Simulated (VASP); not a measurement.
# BeSe2 (C2/c) in VASP: relaxation of cell and atoms with LDA

Aim: the relaxation of cell and atoms of BeSe2 with LDA.

All numbers are computed with VASP 6.6.1; they aren't measurements. Logs are shortened: lines on timing, memory, paths and dates and some standing lists are left out, and cuts for length are marked.

## Step 1: The cell of the first run

The structure is monoclinic, space group C2/c (No. 15). Conventional cell: a = 9.809 Å, b = 3.518 Å, c = 6.490 Å, α = 90.00°, β = 105.24°, γ = 90.00°. Within 3.1 Å of Be (site symmetry 2) lie 6 Se at 2.38 to 2.44 Å. Se (site symmetry 1) has 3 Be at 2.38 to 2.44 Å and 4 Se at 2.44 to 3.28 Å within 3.3 Å.

## Step 2: Relaxation of cell and atoms, LDA

INCAR

```
PREC = Accurate ; ENCUT = 600
EDIFF = 1E-6 ; ISMEAR = 0
SIGMA = 0.1 ; LREAL = False
LASPH = True ; NELM = 80
ALGO = Fast ; ISIF = 3
LWAVE = False ; LCHARG = False
IBRION = 2 ; NSW = 80
EDIFFG = -0.01
```

KPOINTS

```
Automatic mesh
0
Gamma
  12 12 6
```

POSCAR

```
BeSe2
1.0
    4.8193029093     -1.7591585020      0.9106865895
    4.8193029093      1.7591585020      0.9106865895
   -2.8385883792      0.0000000000      5.8363223845
Be Se
2 4
Direct
    0.7768755073      0.2231244927      0.2500000000
    0.2231244927      0.7768755073      0.7500000000
    0.8573660167      0.3879847072     -0.0225766618
    0.6120152928      0.1426339833      0.5225766618
    0.1426339833      0.6120152928      1.0225766618
    0.3879847072      0.8573660167      0.4774233382
```

Potentials or basis: VASP PAW LDA potentials, release 64 (Be, Se).

The run is started by

```sh
$ cat potpaw_LDA.64/Be/POTCAR potpaw_LDA.64/Se/POTCAR > POTCAR
$ mpirun -np 1 vasp_std > vasp.out
```

OUTCAR:

```text
PREC = Accurate
   ENCUT = 600
   EDIFF = 1E-6
   ISMEAR = 0
   LREAL = False
   LASPH = True
   NELM = 80
   ISIF = 3
   IBRION = 2
   NSW = 80
   EDIFFG = -0.01

 ion  position               nearest neighbor table
   1  0.777  0.223  0.250-   6 2.38   5 2.38   4 2.39   3 2.39   6 2.44   5 2.44
   2  0.223  0.777  0.750-   3 2.38   4 2.38   6 2.39   5 2.39   4 2.44   3 2.44
   3  0.857  0.388  0.977-   2 2.38   1 2.39   2 2.44   5 2.44
   4  0.612  0.143  0.523-   2 2.38   1 2.39   2 2.44   6 2.44
   5  0.143  0.612  0.023-   1 2.38   2 2.39   1 2.44   3 2.44
   6  0.388  0.857  0.477-   1 2.38   2 2.39   1 2.44   4 2.44

  LATTYP: Found a base centered monoclinic cell.
 ALAT       =     9.8091856127
 B/A-ratio  =     0.3586757497
 C/A-ratio  =     0.6616258750
 COS(beta)  =    -0.2627939162

  Lattice vectors:

 A1 = (   4.8193029093,  -1.7591585020,   0.9106865895)
 A2 = (   4.8193029093,   1.7591585020,   0.9106865895)
 A3 = (  -2.8385883792,   0.0000000000,   5.8363223845)

Analysis of symmetry for initial positions (statically):
=====================================================================
 Subroutine PRICEL returns:
 Original cell was already a primitive cell.

 Routine SETGRP: Setting up the symmetry group for a
 base centered monoclinic supercell.

 Subroutine GETGRP returns: Found  4 space group operations
 (whereof  2 operations were pure point group operations)
 out of a pool of  4 trial point group operations.

The static configuration has the point symmetry S_2 .
 The point group associated with its full space group is C_2h.

Analysis of symmetry for dynamics (positions and initial velocities):
=====================================================================
 Subroutine PRICEL returns:
 Original cell was already a primitive cell.

 Routine SETGRP: Setting up the symmetry group for a
 base centered monoclinic supercell.

 Subroutine GETGRP returns: Found  4 space group operations
 (whereof  2 operations were pure point group operations)
 out of a pool of  4 trial point group operations.

The dynamic configuration has the point symmetry S_2 .
 The point group associated with its full space group is C_2h.

 Subroutine INISYM returns: Found  4 space group operations
 (whereof  2 operations are pure point group operations),
 and found     1 'primitive' translations

[... 112 lines left out ...]
   PSTRESS=    0.0 pullay stress
   NELECT =      28.0000    total number of electrons
   NUPDOWN=      -1.0000    fix difference up-down
   EMIN   =  10.00;   EMAX   =-10.00  energy-range for DOS
   EFERMI =   0.00;   METHOD = LEGACY
   ISMEAR =     0;   SIGMA  =   0.10  broadening in eV -4-tet -1-fermi 0-gaus
   EFERMI_NEDOS =   21; number of points for ismear=-14 and -15
   IALGO  =     68    algorithm
   IMIX   =      4    mixing-type and parameters
     AMIX     =   0.40;   BMIX     =  1.00
     AMIX_MAG =   1.60;   BMIX_MAG =  1.00
  volume/ion in A,a.u.               =      18.01       121.53
  Fermi-wavevector in a.u.,A,eV,Ry     =   1.043709  1.972324 14.821218  1.089329
  Thomas-Fermi vector in A             =   2.178430
   LORBIT       =      0    0 simple, 1 ext, 2 COOP (PROOUT), +10 PAW based schemes
   GGA     = CA    functional components
   LHFCALC =     F    Hartree Fock is set to
   AEXX    =    0.0000 exact exchange contribution
   IVDW    =     0    specifies the selected vdW correction
   LEPSILON=     F    determine dielectric tensor
   LRPA    =     F    only Hartree local field effects (RPA)
 conjugate gradient relaxation of ions
 non-spin polarized calculation
 RMM-DIIS sequential band-by-band and
 Gauss-broadening in eV      SIGMA  =   0.10
  energy-cutoff  :      600.00
  volume of cell :      108.05
 maximum number of plane-waves:      3631
 NGX is ok and might be reduce to    42
   NGX = 21   NGY = 21   NGZ = 25

--------------------------------------- Ionic step        1  -------------------------------------------

 number of electron      28.0000000 magnetization

 Free energy of the ion-electron system (eV)
  ---------------------------------------------------
  ext. energy  EPLUGINS =         0.00000000
  ---------------------------------------------------
  free energy    TOTEN  =       -26.43535946 eV

  energy without entropy =      -26.42831243  energy(sigma->0) =      -26.43183595

------------------------ aborting loop because EDIFF is reached ----------------------------------------

  FORCE on cell =-STRESS in cart. coord.  units (eV):
  Direction    XX          YY          ZZ          XY          YZ          ZX
  --------------------------------------------------------------------------------------
  -------------------------------------------------------------------------------------
  Total        0.1435478     -0.0597325     -0.0440366      0.0000000      0.0000000      0.1831695
  in kB        2.1284487     -0.8856812     -0.6529510      0.0000000      0.0000000      2.7159375
  external PRESSURE =       0.1966055 kB  Pullay stress =       0.0000000 kB
[... 267 lines left out ...]
--------------------------------------- Ionic step        8  -------------------------------------------

 number of electron      27.9999999 magnetization

 Free energy of the ion-electron system (eV)
  ---------------------------------------------------
  ext. energy  EPLUGINS =         0.00000000
  ---------------------------------------------------
  free energy    TOTEN  =       -26.43736898 eV

  energy without entropy =      -26.43069923  energy(sigma->0) =      -26.43403411

 E-fermi :   4.9180     XC(G=0): -10.0693

 val. band max:        4.9118456579   @ k =   0.5000   0.4167  -0.0000
 cond. band min:       4.9301977127   @ k =  -0.4167   0.4167   0.0000
 fundamental gap:      0.0183520548
 Fermi energy:         4.9180423628

 k-point     1 :       0.0000    0.0000    0.0000
  band No.  band energies     occupation
      1     -10.9429      2.00000
      2      -9.8615      2.00000
      3      -6.9014      2.00000
      4      -6.7178      2.00000
      5      -2.3152      2.00000
      6      -1.9534      2.00000
[... 481 lines left out ...]
      5      -1.6709      2.00000
      6      -1.0722      2.00000
[... 10 lines left out ...]
     17       9.0166      0.00000
     18       9.4891      0.00000

 [... further k-points ...]

------------------------ aborting loop because EDIFF is reached ----------------------------------------

  FORCE on cell =-STRESS in cart. coord.  units (eV):
  Direction    XX          YY          ZZ          XY          YZ          ZX
  --------------------------------------------------------------------------------------
  -------------------------------------------------------------------------------------
  Total        0.0083871     -0.0220270     -0.0147927      0.0000000      0.0000000     -0.0390871
  in kB        0.1244162     -0.3267559     -0.2194394      0.0000000      0.0000000     -0.5798303
  external PRESSURE =      -0.1405930 kB  Pullay stress =       0.0000000 kB
[... 21 lines left out ...]
  FREE ENERGIE OF THE ION-ELECTRON SYSTEM (eV)
  ---------------------------------------------------
  free  energy   TOTEN  =       -26.4373689847 eV

  energy  without entropy=      -26.4306992270  energy(sigma->0) =      -26.43403411

 reached required accuracy - stopping structural energy minimisation
```

OSZICAR:

```text
N       E                     dE             d eps       ncg     rms          rms(c)
DAV:   1     0.139954529910E+03    0.13995E+03   -0.12939E+04  8712   0.149E+03
DAV:   2    -0.156141752568E+02   -0.15557E+03   -0.15236E+03 11766   0.213E+02
DAV:   3    -0.266660286350E+02   -0.11052E+02   -0.10894E+02 11572   0.635E+01
[... 56 lines left out ...]
       N       E                     dE             d eps       ncg     rms          rms(c)
DAV:   1    -0.264374057673E+02   -0.12238E-03   -0.53821E-03  9020   0.411E-01    0.364E-02
RMM:   2    -0.264373785502E+02    0.27217E-04   -0.21541E-04  8712   0.906E-02    0.175E-02
RMM:   3    -0.264373694035E+02    0.91467E-05   -0.58155E-05  8832   0.422E-02    0.689E-03
RMM:   4    -0.264373689847E+02    0.41880E-06   -0.97210E-06  8924   0.176E-02
   8 F= -.26437369E+02 E0= -.26434034E+02  d E =-.855563E-04
```

Wall time 55 min (1 thread of Oxide Virtual Turin-like, shared host); peak memory 0.59 GiB.

Results:

```yaml
Free_energy: -26.4374 eV
Relaxed_volume: 18.00 Å³/atom
Relaxed_cell: a = 5.216 Å, b = 5.216 Å, c = 6.477 Å, α = 103.89°, β = 103.89°, γ = 39.34°
Space_group_after_relaxing_to_0.1_Å: C2/c (No. 15)
Energy_gained_by_relaxing: 0.3 meV/atom
Ionic_steps: 8
Pressure_after_relaxing: 0.0 GPa
Largest_force_after_relaxing: 0.007 eV/Å
Band_gap_on_the_k_mesh: zero (bands 14 and 15 overlap by 0.54 eV)
```

Forces in eV/Å, atoms in the order of the input:
```
Be   0.000  0.006  0.000
Be   0.000 -0.006  0.000
Se  -0.001 -0.007  0.001
Se   0.001 -0.007 -0.001
Se   0.001  0.007 -0.001
Se  -0.001  0.007  0.001
```

Step by step:
| step | energy change (eV) | largest force (eV/Å) | pressure (GPa) | volume (Å³) |
| --- | --- | --- | --- | --- |
| 1 | 0.0000 | 0.0694 | 0.02 | 108.05 |
| 2 | -0.0010 | 0.0306 | -0.06 | 108.09 |
| 3 | -0.0011 | 0.0360 | -0.08 | 108.10 |
| 4 | -0.0015 | 0.0286 | 0.01 | 107.96 |
| 5 | -0.0017 | 0.0164 | 0.16 | 107.76 |
| 6 | -0.0019 | 0.0139 | -0.02 | 108.01 |
| 7 | -0.0019 | 0.0125 | 0.00 | 107.98 |
| 8 | -0.0020 | 0.0069 | -0.01 | 108.00 |

Final structure:
```cif
data_structure
_symmetry_space_group_name_H-M 'P 1'
_symmetry_Int_Tables_number 1
_cell_length_a 5.2158
_cell_length_b 5.2158
_cell_length_c 6.4766
_cell_angle_alpha 103.891
_cell_angle_beta 103.891
_cell_angle_gamma 39.341
_cell_volume 108.00
loop_
_atom_site_label
_atom_site_type_symbol
_atom_site_fract_x
_atom_site_fract_y
_atom_site_fract_z
_atom_site_occupancy
Be1 Be 0.77551 0.22448 0.25000 1
Be2 Be 0.22449 0.77551 0.75000 1
Se1 Se 0.85857 0.38620 0.97873 1
Se2 Se 0.61379 0.14143 0.52127 1
Se3 Se 0.14143 0.61380 0.02127 1
Se4 Se 0.38621 0.85857 0.47873 1
```

Levels at points of the mesh, in eV from the Fermi level:
| k point | band 11 | band 12 | band 13 | band 14 | band 15 | band 16 | band 17 | band 18 |
| --- | --- | --- | --- | --- | --- | --- | --- | --- |
| (0.00, 0.00, 0.00) | -1.27 | -1.18 | -0.73 | -0.70 | 2.02 | 2.53 | 2.59 | 3.42 |
| (0.50, 0.00, 0.00) | -2.40 | -2.30 | -2.16 | -2.03 | 0.82 | 1.36 | 4.28 | 4.30 |
| (0.50, 0.50, 0.00) | -1.78 | -1.34 | -1.14 | -0.85 | 0.04 | 0.60 | 2.46 | 3.22 |
| (0.00, 0.00, 0.50) | -2.09 | -2.09 | -0.85 | -0.85 | 2.40 | 2.40 | 3.81 | 3.81 |
| (0.50, 0.00, 0.50) | -2.86 | -2.43 | -1.85 | -0.22 | 0.14 | 0.93 | 2.27 | 2.79 |
| (0.50, 0.50, 0.50) | -2.64 | -2.64 | -0.76 | -0.76 | 0.51 | 0.51 | 3.73 | 3.73 |

Caveat: semilocal functionals underestimate gaps, and a narrow one can read as zero.
